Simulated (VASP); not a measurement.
# Cd4TeO3 (P4/mmm) in VASP: single point with PBE

Aim: the single point of Cd4TeO3 with PBE.

All numbers are computed with VASP 6.6.1; they aren't measurements. Logs are shortened: lines on timing, memory, paths and dates and some standing lists are left out, and cuts for length are marked.

**1. The cell of the first run**

It takes space group P4/mmm (No. 123, tetragonal). The conventional cell has a = 3.073 Å, b = 3.073 Å, c = 13.789 Å, α = 90.00°, β = 90.00°, γ = 90.00°. Within 3.4 Å of Cd (site symmetry 4mm) lie 4 O at 2.47 Å and 5 Cd at 2.87 to 3.07 Å and 4 Te at 3.39 Å. Cd (site symmetry 4mm) has 8 O at 2.60 to 2.75 Å and 6 Cd at 2.85 to 3.07 Å within 3.4 Å. Within 4.0 Å of Te (site symmetry 4/mmm) lie 4 Te at 3.07 Å and 8 Cd at 3.39 Å and 2 O at 3.79 Å. O (site symmetry 4mm) has 8 Cd at 2.47 to 2.75 Å and 5 O at 3.07 to 3.11 Å within 3.3 Å. Within 3.4 Å of O (site symmetry 4/mmm) lie 8 Cd at 2.60 Å and 6 O at 3.07 to 3.11 Å.

The cell was generated, and may not be a known phase.

**2. Single point, PBE**

Input file INCAR:

```
SYSTEM = Cd4TeO3
PREC = Accurate
ENCUT = 600
EDIFF = 1E-6
ISMEAR = 0
SIGMA = 0.15
LREAL = .False.
LASPH = .True.
NELM = 120
ALGO = Normal
ISIF = 2
LWAVE = .False.
LCHARG = .False.
GGA = PE
NBANDS = 46
GGA_COMPAT = .False.
```

Input file KPOINTS:

```
Automatic mesh
0
Gamma
  4 4 1
  0 0 0
```

Input file POSCAR:

```
Cd4TeO3
1.0
    3.0734817927      0.0000000000      0.0000000000
    0.0000000000      3.0734817927      0.0000000000
    0.0000000000      0.0000000000     13.7887585202
Cd Te O
4 1 3
Direct
    0.0000000000      0.0000000000      0.8110545065
    0.0000000000      0.0000000000      0.1889454935
    0.0000000000      0.0000000000      0.3968002547
    0.0000000000      0.0000000000      0.6031997453
    0.5000000000      0.5000000000      0.0000000000
    0.5000000000      0.5000000000      0.2746162168
    0.5000000000      0.5000000000      0.5000000000
    0.5000000000      0.5000000000      0.7253837832
```

Potentials or basis: VASP PAW PBE potentials, release 64 (Cd, Te, O).

Command:

```sh
> cat potpaw_PBE.64/Cd/POTCAR potpaw_PBE.64/Te/POTCAR potpaw_PBE.64/O/POTCAR > POTCAR
> mpirun -np 1 vasp_std > vasp.out
```

OUTCAR:

```text
SYSTEM = Cd4TeO3
   PREC = Accurate
   ENCUT = 600
   EDIFF = 1E-6
   ISMEAR = 0
   LREAL = .False.
   LASPH = .True.
   NELM = 120
   ISIF = 2
   GGA = PE

 ion  position               nearest neighbor table
   1  0.000  0.000  0.811-   8 2.47   8 2.47   8 2.47   8 2.47   4 2.87   5 3.39   5 3.39   5 3.39
                             5 3.39
   2  0.000  0.000  0.189-   6 2.47   6 2.47   6 2.47   6 2.47   3 2.87   5 3.39   5 3.39   5 3.39
                             5 3.39
   3  0.000  0.000  0.397-   7 2.60   7 2.60   7 2.60   7 2.60   6 2.75   6 2.75   6 2.75   6 2.75
                             4 2.85   2 2.87
   4  0.000  0.000  0.603-   7 2.60   7 2.60   7 2.60   7 2.60   8 2.75   8 2.75   8 2.75   8 2.75
                             3 2.85   1 2.87
   5  0.500  0.500  0.000-   1 3.39   2 3.39   1 3.39   2 3.39   1 3.39   2 3.39   1 3.39   2 3.39

   6  0.500  0.500  0.275-   2 2.47   2 2.47   2 2.47   2 2.47   3 2.75   3 2.75   3 2.75   3 2.75

   7  0.500  0.500  0.500-   3 2.60   4 2.60   3 2.60   4 2.60   3 2.60   4 2.60   3 2.60   4 2.60

   8  0.500  0.500  0.725-   1 2.47   1 2.47   1 2.47   1 2.47   4 2.75   4 2.75   4 2.75   4 2.75

  LATTYP: Found a simple tetragonal cell.
 ALAT       =     3.0734817927
 C/A-ratio  =     4.4863641467

  Lattice vectors:

 A1 = (   3.0734817927,   0.0000000000,   0.0000000000)
 A2 = (   0.0000000000,   3.0734817927,   0.0000000000)
 A3 = (   0.0000000000,   0.0000000000,  13.7887585202)

Analysis of symmetry for initial positions (statically):
=====================================================================
 Subroutine PRICEL returns:
 Original cell was already a primitive cell.

 Routine SETGRP: Setting up the symmetry group for a
 simple tetragonal supercell.

 Subroutine GETGRP returns: Found 16 space group operations
 (whereof 16 operations were pure point group operations)
 out of a pool of 16 trial point group operations.

The static configuration has the point symmetry D_4h.

Analysis of symmetry for dynamics (positions and initial velocities):
=====================================================================
 Subroutine PRICEL returns:
 Original cell was already a primitive cell.

 Routine SETGRP: Setting up the symmetry group for a
 simple tetragonal supercell.

 Subroutine GETGRP returns: Found 16 space group operations
 (whereof 16 operations were pure point group operations)
 out of a pool of 16 trial point group operations.

The dynamic configuration has the point symmetry D_4h.

 Subroutine INISYM returns: Found 16 space group operations
 (whereof 16 operations are pure point group operations),
 and found     1 'primitive' translations

----------------------------------------------------------------------------------------

                                     Primitive cell

  volume of cell :     130.2526

  direct lattice vectors                    reciprocal lattice vectors
     3.073481793  0.000000000  0.000000000     0.325363893  0.000000000  0.000000000
     0.000000000  3.073481793  0.000000000     0.000000000  0.325363893  0.000000000
     0.000000000  0.000000000 13.788758520     0.000000000  0.000000000  0.072522845

  length of vectors
     3.073481793  3.073481793 13.788758520     0.325363893  0.325363893  0.072522845

  position of ions in fractional coordinates (direct lattice)
     0.000000000  0.000000000  0.811054506
     0.000000000  0.000000000  0.188945494
     0.000000000  0.000000000  0.396800255
     0.000000000  0.000000000  0.603199745
     0.500000000  0.500000000  0.000000000
     0.500000000  0.500000000  0.274616217
     0.500000000  0.500000000  0.500000000
     0.500000000  0.500000000  0.725383783

  ion indices of the primitive-cell ions
   primitive index   ion index
                 1           1
                 2           2
                 3           3
                 4           4
                 5           5
                 6           6
                 7           7
                 8           8

----------------------------------------------------------------------------------------

 KPOINTS: Automatic mesh

Automatic generation of k-mesh.
 Grid dimensions read from file:
 generate k-points for:    4    4    1

 Generating k-lattice:

  Cartesian coordinates                     Fractional coordinates (reciprocal lattice)
     0.081340973  0.000000000  0.000000000     0.250000000  0.000000000  0.000000000
     0.000000000  0.081340973  0.000000000     0.000000000  0.250000000  0.000000000
     0.000000000  0.000000000  0.072522845     0.000000000  0.000000000  1.000000000

  Length of vectors
     0.081340973  0.081340973  0.072522845

  Shift w.r.t. Gamma in fractional coordinates (k-lattice)
     0.000000000  0.000000000  0.000000000

 Subroutine IBZKPT returns following result:
 ===========================================

 Found      6 irreducible k-points:

 Following reciprocal coordinates:
            Coordinates               Weight
  0.000000  0.000000  0.000000      1.000000
  0.250000  0.000000  0.000000      4.000000
  0.500000  0.000000  0.000000      2.000000
  0.250000  0.250000  0.000000      4.000000
  0.500000  0.250000  0.000000      4.000000
  0.500000  0.500000  0.000000      1.000000
   k-points           NKPTS =      6   k-points in BZ     NKDIM =      6   number of bands    NBANDS=     46
   number of dos      NEDOS =    301   number of ions     NIONS =      8
   total plane-waves  NPLWV =  87808
   dimension x,y,z NGX =    28 NGY =   28 NGZ =  112
   dimension x,y,z NGXF=    56 NGYF=   56 NGZF=  224
   ions per type =               4   1   3
   NGX,Y,Z   is equivalent  to a cutoff of  15.15, 15.15, 13.50 a.u.
   NGXF,Y,Z  is equivalent  to a cutoff of  30.29, 30.29, 27.01 a.u.
 SYSTEM =  Cd4TeO3
   PREC   = accura    normal or accurate (medium, high low for compatibility)
   ISTART =      0    job   : 0-new  1-cont  2-samecut
   ICHARG =      2    charge: 1-file 2-atom 10-const
   ISPIN  =      1    spin polarized calculation?
   LNONCOLLINEAR =      F non collinear calculations
   LSORBIT =      F    spin-orbit coupling
   LASPH  =      T    aspherical Exc in radial PAW
   ENCUT  =  600.0 eV  44.10 Ry    6.64 a.u.   6.14  6.14 27.54*2*pi/ulx,y,z
   NELM   =    120;   NELMIN=  2; NELMDL= -5     # of ELM steps
   EDIFF  = 0.1E-05   stopping-criterion for ELM
   LREAL  =      F    real-space projection
   EDIFFG = 0.1E-04   stopping-criterion for IOM
   NSW    =      0    number of steps for IOM
   IBRION =     -1    ionic relax: 0-MD 1-quasi-New 2-CG
   NFREE  =      0    steps in history (QN), initial steepest desc. (CG)
   ISIF   =      2    stress and relaxation
   ISYM   =      2    0-nonsym 1-usesym 2-fastsym
   POTIM  = 0.5000    time-step for ionic-motion
   TEBEG  =    0.0;   TEEND  =   0.0 temperature during run
   PSTRESS=    0.0 pullay stress
   NELECT =      72.0000    total number of electrons
   NUPDOWN=      -1.0000    fix difference up-down
   EMIN   =  10.00;   EMAX   =-10.00  energy-range for DOS
   EFERMI =   0.00;   METHOD = LEGACY
   ISMEAR =     0;   SIGMA  =   0.15  broadening in eV -4-tet -1-fermi 0-gaus
   EFERMI_NEDOS =   21; number of points for ismear=-14 and -15
   IALGO  =     38    algorithm
   IMIX   =      4    mixing-type and parameters
     AMIX     =   0.40;   BMIX     =  1.00
     AMIX_MAG =   1.60;   BMIX_MAG =  1.00
  volume/ion in A,a.u.               =      16.28       109.87
  Fermi-wavevector in a.u.,A,eV,Ry     =   1.343559  2.538959 24.560579  1.805152
  Thomas-Fermi vector in A             =   2.471624
   LORBIT       =      0    0 simple, 1 ext, 2 COOP (PROOUT), +10 PAW based schemes
   GGA     = PE    functional components
   LHFCALC =     F    Hartree Fock is set to
   AEXX    =    0.0000 exact exchange contribution
   IVDW    =     0    specifies the selected vdW correction
   LEPSILON=     F    determine dielectric tensor
   LRPA    =     F    only Hartree local field effects (RPA)
 non-spin polarized calculation
 Gauss-broadening in eV      SIGMA  =   0.15
  energy-cutoff  :      600.00
  volume of cell :      130.25
 maximum number of plane-waves:      4408
 NGX is ok and might be reduce to    28

 number of electron      72.0000010 magnetization

 Free energy of the ion-electron system (eV)
  ---------------------------------------------------
  ext. energy  EPLUGINS =         0.00000000
  ---------------------------------------------------
  free energy    TOTEN  =       -24.27174030 eV

  energy without entropy =      -24.26129009  energy(sigma->0) =      -24.26651519

 E-fermi :   4.1185     XC(G=0): -11.2001

 val. band max:        4.0692942467   @ k =   0.0000   0.0000   0.0000
 cond. band min:       4.1614312169   @ k =   0.5000   0.5000   0.0000
 fundamental gap:      0.0921369702
 Fermi energy:         4.1185245149

 k-point     1 :       0.0000    0.0000    0.0000
  band No.  band energies     occupation
      1     -13.8070      2.00000
      2     -13.6456      2.00000
      3     -13.4737      2.00000
      4      -9.0513      2.00000
      5      -5.3985      2.00000
      6      -5.2269      2.00000
[... 38 lines left out ...]
     45      12.2935      0.00000
     46      14.7611      0.00000

 k-point     2 :       0.2500    0.0000    0.0000
  band No.  band energies     occupation
      1     -13.5658      2.00000
      2     -13.4461      2.00000
      3     -13.3254      2.00000
      4      -8.2189      2.00000
      5      -5.3334      2.00000
      6      -5.0594      2.00000
[... 38 lines left out ...]
     45      11.8974      0.00000
     46      12.3302      0.00000

 k-point     3 :       0.5000    0.0000    0.0000
  band No.  band energies     occupation
      1     -13.3030      2.00000
      2     -13.2337      2.00000
      3     -13.1711      2.00000
      4      -6.8455      2.00000
      5      -5.2996      2.00000
      6      -4.9938      2.00000
[... 38 lines left out ...]
     45      10.4458      0.00000
     46      10.7162      0.00000

 k-point     4 :       0.2500    0.2500    0.0000
  band No.  band energies     occupation
      1     -13.3822      2.00000
      2     -13.2776      2.00000
      3     -13.1686      2.00000
      4      -7.3830      2.00000
      5      -5.2487      2.00000
      6      -4.9945      2.00000
[... 38 lines left out ...]
     45      11.2572      0.00000
     46      11.4809      0.00000

 k-point     5 :       0.5000    0.2500    0.0000
  band No.  band energies     occupation
      1     -13.1870      2.00000
      2     -13.0991      2.00000
      3     -13.0027      2.00000
      4      -6.0546      2.00000
      5      -5.1901      2.00000
      6      -5.0297      2.00000
[... 38 lines left out ...]
     45       9.5023      0.00000
     46       9.6082      0.00000

 k-point     6 :       0.5000    0.5000    0.0000
  band No.  band energies     occupation
      1     -13.0670      2.00000
      2     -12.9580      2.00000
      3     -12.8213      2.00000
      4      -5.3254      2.00000
      5      -5.3254      2.00000
      6      -5.1583      2.00000
[... 38 lines left out ...]
     45       8.8412      0.00000
     46       9.0044      0.00000

------------------------ aborting loop because EDIFF is reached ----------------------------------------

  FORCE on cell =-STRESS in cart. coord.  units (eV):
  Direction    XX          YY          ZZ          XY          YZ          ZX
  --------------------------------------------------------------------------------------
  -------------------------------------------------------------------------------------
  Total        0.1749488      0.1749488      0.0331967      0.0000000      0.0000000      0.0000000
  in kB        2.1519642      2.1519642      0.4083377      0.0000000      0.0000000      0.0000000
  external PRESSURE =       1.5707554 kB  Pullay stress =       0.0000000 kB

 VOLUME and BASIS-vectors are now :
 -----------------------------------------------------------------------------
  energy-cutoff  :      600.00
  volume of cell :      130.25
      direct lattice vectors                 reciprocal lattice vectors
     3.073481793  0.000000000  0.000000000     0.325363893  0.000000000  0.000000000
     0.000000000  3.073481793  0.000000000     0.000000000  0.325363893  0.000000000
     0.000000000  0.000000000 13.788758520     0.000000000  0.000000000  0.072522845

 POSITION                                       TOTAL-FORCE (eV/Angst)
 -----------------------------------------------------------------------------------
      0.00000      0.00000     11.18343        -0.000000     -0.000000      0.039508
      0.00000      0.00000      2.60532         0.000000     -0.000000     -0.039508
      0.00000      0.00000      5.47138         0.000000      0.000000      0.008998
      0.00000      0.00000      8.31738         0.000000      0.000000     -0.008998
      1.53674      1.53674      0.00000         0.000000     -0.000000      0.000000
      1.53674      1.53674      3.78662        -0.000000     -0.000000      0.033189
      1.53674      1.53674      6.89438         0.000000     -0.000000      0.000000
      1.53674      1.53674     10.00214         0.000000      0.000000     -0.033189
 -----------------------------------------------------------------------------------
    total drift:                               -0.000000      0.000000      0.000000

  FREE ENERGIE OF THE ION-ELECTRON SYSTEM (eV)
  ---------------------------------------------------
  free  energy   TOTEN  =       -24.2717402971 eV

  energy  without entropy=      -24.2612900896  energy(sigma->0) =      -24.26651519
```

It took 63 s on 1 thread of Intel Xeon (Emerald Rapids), shared host; peak memory 0.29 GiB.

Results:

```yaml
Free_energy: -24.2717 eV
Pressure: 0.2 GPa
Largest_force: 0.040 eV/Å
Band_gap_on_the_k_mesh: zero (bands 36 and 37 overlap by 0.09 eV)
```

Forces on the atoms (eV/Å):
```
Cd   0.000  0.000  0.040
Cd   0.000  0.000 -0.040
Cd   0.000  0.000  0.009
Cd   0.000  0.000 -0.009
Te   0.000  0.000  0.000
O    0.000  0.000  0.033
O    0.000  0.000  0.000
O    0.000  0.000 -0.033
```

Caveat: the k points lie up to 0.51 Å⁻¹ apart; semilocal functionals underestimate gaps, and a narrow one can read as zero; spin-orbit coupling is left out, which moves the levels of the heavy elements.

The gap in the log of VASP goes by the Fermi energy; the results here count the filled bands.